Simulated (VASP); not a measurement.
A run of VASP 6.6.1 is set up as follows.

The input INCAR:

```
  PREC = Accurate
  ENCUT = 520
  EDIFF = 1E-6
  ISMEAR = 0
  SIGMA = 0.1
  LREAL = False
  LASPH = True
  NELM = 100
  ALGO = Normal
  ISIF = 2
  LWAVE = False
  LCHARG = True
  LDIPOL = True
  IDIPOL = 3
  DIPOL = 0.5 0.5 0.500
  GGA = PS
  LELF = True
  LVHAR = True
  LVACPOTAV = True
  NBANDS = 28
```

The input KPOINTS:

```
regular mesh
0
Gamma
  12 12 1
```

POSCAR

```
CoPt2O2
1.0
    2.8101831225      0.0000000000      0.0000000000
   -1.4050915612      2.4336899733      0.0000000000
    0.0000000000      0.0000000000     10.8988731690
Pt O Co
2 2 1
Direct
    0.6666666667      0.3333333333      0.2293815114
    0.3333333333      0.6666666667      0.7706184886
    0.6666666667      0.3333333333      0.4116215157
    0.3333333333      0.6666666667      0.5883784843
    0.0000000000      0.0000000000      0.5000000000
```

Potentials or basis: VASP PAW PBE potentials, release 64 (Pt, O, Co).

The run is started by

```bash
$ cat potpaw_PBE.64/Pt/POTCAR potpaw_PBE.64/O/POTCAR potpaw_PBE.64/Co/POTCAR > POTCAR
$ mpirun -np 1 vasp_std > vasp.out
```

(1) What does it give for the largest force?

(2) Estimate the band gap on the k mesh.

Results:

(1) 0.872 eV/Å.

(2) zero (an odd number of electrons rules out a gap without spin polarisation).

Caveat: the k points lie up to 0.58 Å⁻¹ apart, too coarse for converged energies and pressures of a metal; the PAW data sets were made with another functional, which shifts forces and pressure a little; spin-orbit coupling is left out, which moves the levels of the heavy elements; an odd number of electrons without spin polarisation forces a metal; a magnetic or distorted state may lie lower; the run has no spin polarisation.

The PBEsol single point behind this (5 atoms in its input) needed 91 s of wall time on one MPI rank of Intel Xeon 8259CL. The host was shared, so the time is rough.
